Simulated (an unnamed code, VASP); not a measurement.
One calculation of Ga2BAs3, two programs

```xyz
6
Lattice="-1.9001 1.9001 8.0616 1.9001 -1.9001 8.0616 1.9001 1.9001 -8.0616" Properties=species:S:1:pos:R:3 pbc="T T T"
Ga    0.0000    0.0000   10.7488
Ga    0.0000    0.0000    5.3744
B     0.0000    0.0000    0.0000
As    1.9001    0.0000    6.7180
As    1.9001    0.0000    1.3436
As    0.0000    1.9001    4.0308
```

Alike in both runs: task single point; functional PBE; k mesh 6 × 6 × 6; occupations gaussian, width 0.1 eV; no spin polarisation.

|  | VASP | unnamed code |
| --- | --- | --- |
| version | VASP 6.6.1 | unnamed code |
| potentials or method | VASP PAW PBE potentials, release 64 (Ga_d, B, As) | scalar-relativistic, plane waves, PAW |
| plane-wave cutoff (eV) | 520 | 420 |
| valence electrons in the cell | 44 | 74 |

VASP gave:

- gap on the k mesh at the Fermi level (eV): 0.91
- least direct gap on the mesh (eV): 0.91
- pressure (GPa): 6.1
- traceless stress, the component that is largest in VASP (GPa): -0.51
- rms of the force components (eV/Å): 1.072

Task: What did the unnamed code give for the same quantities?

Result: gap on the k mesh at the Fermi level (eV): 0.90; least direct gap on the mesh (eV): 0.90; pressure (GPa): 5.9; traceless stress, the component that is largest in VASP (GPa): -0.51; rms of the force components (eV/Å): 1.068.

Atom by atom the forces differ by 0.005 eV/Å (rms over components). The functional is the same, so the differences come from potentials, cutoffs and numerics. VASP's potentials hold 44 valence electrons a cell and the unnamed code's 74, so a difference there can come from the potentials and not from the codes.

Run times:

|  | VASP | unnamed code |
| --- | --- | --- |
| wall time | not given | 9.9 s |
| run on | 1 core | 1 thread |
| processor | Intel Xeon Platinum 8488C (Sapphire Rapids) | Intel Xeon 6975P-C (Granite Rapids) |
| launch command | `mpirun -np 1 vasp_std > vasp.out` | `dft run input.yaml --threads 1 --pin off --max-ram 2560MiB --backend cpu --events-out ev --progress --plain --runs-dir out` |

Each time is that of a single run on a shared host, so it is rough. A run may also have computed things that aren't shown. The unnamed code was a development build. These times show the scale of the cost.
